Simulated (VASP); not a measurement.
# SrB3Pd2 (P4/mmm) in VASP: single point with PBE

Aim: the single point of SrB3Pd2 with PBE.

Program: VASP 6.6.1. These are calculated values, not measurements. Logs are shortened: lines on timing, memory, paths and dates and some standing lists are left out, and cuts for length are marked.

### Step 1. The cell of the first run

The structure is tetragonal, space group P4/mmm (No. 123). Conventional cell: a = 4.701 Å, b = 4.701 Å, c = 6.233 Å, α = 90.00°, β = 90.00°, γ = 90.00°. Within 3.1 Å of Sr (site symmetry 4/mmm) lie 4 B at 2.35 Å. Within 3.1 Å of B (site symmetry mmm) lie 2 Sr at 2.35 Å and 4 Pd at 2.66 Å. B (site symmetry 4/mmm) has 2 Pd at 1.88 Å within 2.5 Å. Pd (site symmetry 4mm) has 1 B at 1.88 Å and 1 Pd at 2.48 Å within 2.5 Å.

The cell was generated, and may not be a known phase.

### Step 2. Single point, PBE

File INCAR:

```
SYSTEM = SrB3Pd2
PREC = Accurate
ENCUT = 500
EDIFF = 1E-6
ISMEAR = 0
SIGMA = 0.2
LREAL = .FALSE.
LASPH = .TRUE.
NELM = 120
ALGO = Normal
ISIF = 2
LWAVE = .FALSE.
LCHARG = .TRUE.
GGA = PE
LELF = .TRUE.
LVHAR = .TRUE.
NBANDS = 28
GGA_COMPAT = .FALSE.
```

File KPOINTS:

```
regular mesh
0
G
  4 4 3
  0 0 0
```

File POSCAR:

```
SrB3Pd2
1.0
    4.7014710535      0.0000000000      0.0000000000
    0.0000000000      4.7014710535      0.0000000000
    0.0000000000      0.0000000000      6.2333145214
Sr B Pd
1 3 2
Direct
    0.0000000000      0.0000000000      0.5000000000
    0.0000000000      0.5000000000      0.5000000000
    0.5000000000      0.0000000000      0.5000000000
    0.5000000000      0.5000000000      0.0000000000
    0.5000000000      0.5000000000      0.6991815386
    0.5000000000      0.5000000000      0.3008184614
```

Potentials or basis: VASP PAW PBE potentials, release 64 (Sr_sv, B, Pd).

Command:

```
> cat potpaw_PBE.64/Sr_sv/POTCAR potpaw_PBE.64/B/POTCAR potpaw_PBE.64/Pd/POTCAR > POTCAR
> mpirun -np 1 vasp_std > vasp.out
```

OUTCAR:

```text
SYSTEM = SrB3Pd2
   PREC = Accurate
   ENCUT = 500
   EDIFF = 1E-6
   ISMEAR = 0
   LREAL = .FALSE.
   LASPH = .TRUE.
   NELM = 120
   ISIF = 2
   GGA = PE

 ion  position               nearest neighbor table
   1  0.000  0.000  0.500-   2 2.35   3 2.35   2 2.35   3 2.35   5 3.55   5 3.55   6 3.55   6 3.55
                             5 3.55   6 3.55   5 3.55   6 3.55
   2  0.000  0.500  0.500-   1 2.35   1 2.35   6 2.66   5 2.66   5 2.66   6 2.66
   3  0.500  0.000  0.500-   1 2.35   1 2.35   6 2.66   5 2.66   6 2.66   5 2.66
   4  0.500  0.500  0.000-   5 1.88   6 1.88
   5  0.500  0.500  0.699-   4 1.88   6 2.48   2 2.66   3 2.66   3 2.66   2 2.66   1 3.55   1 3.55
                             1 3.55   1 3.55
   6  0.500  0.500  0.301-   4 1.88   5 2.48   2 2.66   3 2.66   3 2.66   2 2.66   1 3.55   1 3.55
                             1 3.55   1 3.55

  LATTYP: Found a simple tetragonal cell.
 ALAT       =     4.7014710535
 C/A-ratio  =     1.3258221630

  Lattice vectors:

 A1 = (   4.7014710535,   0.0000000000,   0.0000000000)
 A2 = (   0.0000000000,   4.7014710535,   0.0000000000)
 A3 = (   0.0000000000,   0.0000000000,   6.2333145214)

Analysis of symmetry for initial positions (statically):
=====================================================================
 Subroutine PRICEL returns:
 Original cell was already a primitive cell.

 Routine SETGRP: Setting up the symmetry group for a
 simple tetragonal supercell.

 Subroutine GETGRP returns: Found 16 space group operations
 (whereof 16 operations were pure point group operations)
 out of a pool of 16 trial point group operations.

The static configuration has the point symmetry D_4h.

Analysis of symmetry for dynamics (positions and initial velocities):
=====================================================================
 Subroutine PRICEL returns:
 Original cell was already a primitive cell.

 Routine SETGRP: Setting up the symmetry group for a
 simple tetragonal supercell.

 Subroutine GETGRP returns: Found 16 space group operations
 (whereof 16 operations were pure point group operations)
 out of a pool of 16 trial point group operations.

The dynamic configuration has the point symmetry D_4h.

 Subroutine INISYM returns: Found 16 space group operations
 (whereof 16 operations are pure point group operations),
 and found     1 'primitive' translations

[... 89 lines left out ...]
   EDIFF  = 0.1E-05   stopping-criterion for ELM
   LREAL  =      F    real-space projection
   EDIFFG = 0.1E-04   stopping-criterion for IOM
   NSW    =      0    number of steps for IOM
   IBRION =     -1    ionic relax: 0-MD 1-quasi-New 2-CG
   NFREE  =      0    steps in history (QN), initial steepest desc. (CG)
   ISIF   =      2    stress and relaxation
   ISYM   =      2    0-nonsym 1-usesym 2-fastsym
   POTIM  = 0.5000    time-step for ionic-motion
   TEBEG  =    0.0;   TEEND  =   0.0 temperature during run
   PSTRESS=    0.0 pullay stress
   NELECT =      39.0000    total number of electrons
   NUPDOWN=      -1.0000    fix difference up-down
   EMIN   =  10.00;   EMAX   =-10.00  energy-range for DOS
   EFERMI =   0.00;   METHOD = LEGACY
   ISMEAR =     0;   SIGMA  =   0.20  broadening in eV -4-tet -1-fermi 0-gaus
   EFERMI_NEDOS =   21; number of points for ismear=-14 and -15
   IALGO  =     38    algorithm
   IMIX   =      4    mixing-type and parameters
     AMIX     =   0.40;   BMIX     =  1.00
     AMIX_MAG =   1.60;   BMIX_MAG =  1.00
  volume/ion in A,a.u.               =      22.96       154.96
  Fermi-wavevector in a.u.,A,eV,Ry     =   1.074899  2.031264 15.720267  1.155407
  Thomas-Fermi vector in A             =   2.210740
   LORBIT       =      0    0 simple, 1 ext, 2 COOP (PROOUT), +10 PAW based schemes
   GGA     = PE    functional components
   LHFCALC =     F    Hartree Fock is set to
   AEXX    =    0.0000 exact exchange contribution
   IVDW    =     0    specifies the selected vdW correction
   LEPSILON=     F    determine dielectric tensor
   LRPA    =     F    only Hartree local field effects (RPA)
 non-spin polarized calculation
 Gauss-broadening in eV      SIGMA  =   0.20
  energy-cutoff  :      500.00
  volume of cell :      137.78
 maximum number of plane-waves:      3517
 NGX is ok and might be reduce to    36

 number of electron      39.0000016 magnetization

 Free energy of the ion-electron system (eV)
  ---------------------------------------------------
  ext. energy  EPLUGINS =         0.00000000
  ---------------------------------------------------
  free energy    TOTEN  =       -23.93309293 eV

  energy without entropy =      -23.84508818  energy(sigma->0) =      -23.88909056

 E-fermi :   2.1213     XC(G=0):  -8.4582

 val. band max:        2.0958264149   @ k =   0.0000   0.0000   0.3333
 cond. band min:       2.1810769991   @ k =   0.2500   0.2500   0.0000
 fundamental gap:      0.0852505842
 Fermi energy:         2.1212864740

 k-point     1 :       0.0000    0.0000    0.0000
  band No.  band energies     occupation
      1     -32.0808      2.00000
      2     -14.5306      2.00000
      3     -14.5306      2.00000
      4     -14.2312      2.00000
      5      -5.9720      2.00000
      6      -4.6993      2.00000
[... 361 lines left out ...]
     27       6.2442      0.00000
     28       7.8295      0.00000

------------------------ aborting loop because EDIFF is reached ----------------------------------------

  FORCE on cell =-STRESS in cart. coord.  units (eV):
  Direction    XX          YY          ZZ          XY          YZ          ZX
  --------------------------------------------------------------------------------------
  -------------------------------------------------------------------------------------
  Total       -0.0463228     -0.0463228      0.2152845      0.0000000      0.0000000      0.0000000
  in kB       -0.5386654     -0.5386654      2.5034374      0.0000000      0.0000000      0.0000000
  external PRESSURE =       0.4753689 kB  Pullay stress =       0.0000000 kB

 VOLUME and BASIS-vectors are now :
 -----------------------------------------------------------------------------
  energy-cutoff  :      500.00
  volume of cell :      137.78
      direct lattice vectors                 reciprocal lattice vectors
     4.701471053  0.000000000  0.000000000     0.212699385  0.000000000  0.000000000
     0.000000000  4.701471053  0.000000000     0.000000000  0.212699385  0.000000000
     0.000000000  0.000000000  6.233314521     0.000000000  0.000000000  0.160428292

 POSITION                                       TOTAL-FORCE (eV/Angst)
 -----------------------------------------------------------------------------------
      0.00000      0.00000      3.11666         0.000000      0.000000      0.000000
      0.00000      2.35074      3.11666         0.000000      0.000000      0.000000
      2.35074      0.00000      3.11666         0.000000      0.000000      0.000000
      2.35074      2.35074      0.00000         0.000000      0.000000      0.000000
      2.35074      2.35074      4.35822         0.000000      0.000000     -0.104807
      2.35074      2.35074      1.87510         0.000000     -0.000000      0.104807
 -----------------------------------------------------------------------------------
    total drift:                                0.000000      0.000000      0.000000

  FREE ENERGIE OF THE ION-ELECTRON SYSTEM (eV)
  ---------------------------------------------------
  free  energy   TOTEN  =       -23.9330929339 eV

  energy  without entropy=      -23.8450881808  energy(sigma->0) =      -23.88909056
```

OSZICAR:

```text
N       E                     dE             d eps       ncg     rms          rms(c)
DAV:   1     0.203817979974E+03    0.20382E+03   -0.17462E+04   680   0.118E+03
DAV:   2    -0.131944573677E+02   -0.21701E+03   -0.20847E+03   792   0.259E+02
DAV:   3    -0.271761726731E+02   -0.13982E+02   -0.13687E+02  1076   0.556E+01
DAV:   4    -0.276660551799E+02   -0.48988E+00   -0.48601E+00   900   0.875E+00
DAV:   5    -0.276901950169E+02   -0.24140E-01   -0.24136E-01   960   0.140E+00    0.435E+01
DAV:   6    -0.276753300293E+02    0.14865E-01   -0.46227E+01   768   0.446E+01    0.173E+01
DAV:   7    -0.240531826395E+02    0.36221E+01   -0.18465E+01   752   0.312E+01    0.115E+01
DAV:   8    -0.240147810128E+02    0.38402E-01   -0.10077E+00   756   0.466E+00    0.610E+00
DAV:   9    -0.239239733897E+02    0.90808E-01   -0.25807E-01   724   0.375E+00    0.139E+00
DAV:  10    -0.239259978458E+02   -0.20245E-02   -0.30180E-02   784   0.847E-01    0.822E-01
DAV:  11    -0.239306878283E+02   -0.46900E-02   -0.44750E-03   732   0.409E-01    0.508E-01
DAV:  12    -0.239323932709E+02   -0.17054E-02   -0.29078E-03   772   0.348E-01    0.102E-01
DAV:  13    -0.239329546527E+02   -0.56138E-03   -0.52155E-04   744   0.951E-02    0.424E-02
DAV:  14    -0.239330859063E+02   -0.13125E-03   -0.13526E-04   764   0.418E-02    0.434E-02
DAV:  15    -0.239330921637E+02   -0.62574E-05   -0.14947E-05   748   0.231E-02    0.654E-03
DAV:  16    -0.239330929339E+02   -0.77014E-06   -0.12435E-06   644   0.513E-03
   1 F= -.23933093E+02 E0= -.23889091E+02  d E =-.880048E-01
```

Run time: 52 s. Hardware: 1 thread of Intel Xeon (Emerald Rapids), shared host; peak memory 0.26 GiB.

What came out:

```yaml
Free_energy: -23.9331 eV
Pressure: 0.0 GPa
Largest_force: 0.105 eV/Å
Band_gap_on_the_k_mesh: zero (an odd number of electrons rules out a gap without spin polarisation)
```

Forces in eV/Å, atoms in the order of the input:
```
Sr   0.000  0.000  0.000
B    0.000  0.000  0.000
B    0.000  0.000  0.000
B    0.000  0.000  0.000
Pd   0.000  0.000 -0.105
Pd   0.000  0.000  0.105
```

Caveat: an odd number of electrons without spin polarisation forces a metal; a magnetic or distorted state may lie lower.

The gap in the log of VASP goes by the Fermi energy; the results here count the filled bands.